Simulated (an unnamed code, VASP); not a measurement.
## Two plane-wave programs on ZnS

```
CELL_PARAMETERS angstrom
3.80672 0.00000 0.00000
-1.90336 3.29672 0.00000
0.00000 0.00000 12.49147
ATOMIC_POSITIONS crystal
Zn 0.36263 0.68812 0.00269
Zn 0.30403 0.64522 0.50269
Zn 0.66667 0.33333 0.25269
Zn 0.66667 0.33333 0.75269
S 0.33457 0.66758 0.18981
S 0.33209 0.66576 0.68981
S 0.64035 0.31407 0.43981
S 0.69299 0.35260 0.93981
```

Change from the starting cell: mode 4 (57.7 1/cm) frozen in, largest displacement -0.100 Å.

Alike in both runs: task single point; functional r2SCAN; k mesh 6 × 6 × 2; occupations gaussian, width 0.05 eV; no spin polarisation.

```csv
,VASP,unnamed code
version,VASP 6.6.1,unnamed code
potentials or method,"VASP PAW PBE potentials, release 64 (Zn, S)","scalar-relativistic, plane waves, PAW"
plane-wave cutoff (eV),520,500
valence electrons in the cell,72,72
```

|  | VASP | unnamed code | unnamed code less VASP |
| --- | --- | --- | --- |
| gap on the k mesh at the Fermi level (eV) | 2.78 | 2.77 | -0.009 |
| least direct gap on the mesh (eV) | 2.78 | 2.77 | -0.009 |
| pressure (GPa) | 0.0 | 0.0 | -0.04 |
| rms of the force components (eV/Å) | 0.026 | 0.026 | -0.0009 |

VASP's potentials were made for PBE, not for r2SCAN. Atom by atom the forces differ by 0.006 eV/Å (rms over components). The functional is the same, so the differences come from potentials, cutoffs and numerics.

Cost of the runs:

- unnamed code: 30 s of wall time on 2 threads of an Arm Neoverse V2, started by `dft run input.yaml --threads 2 --pin off --max-ram 5120MiB --backend cpu --events-out ev --progress --plain --runs-dir out`.

Each run was timed once on a host shared with other jobs, which can slow it. A run may also have computed things that aren't shown. The unnamed code was a development build. These times show the scale of the cost.
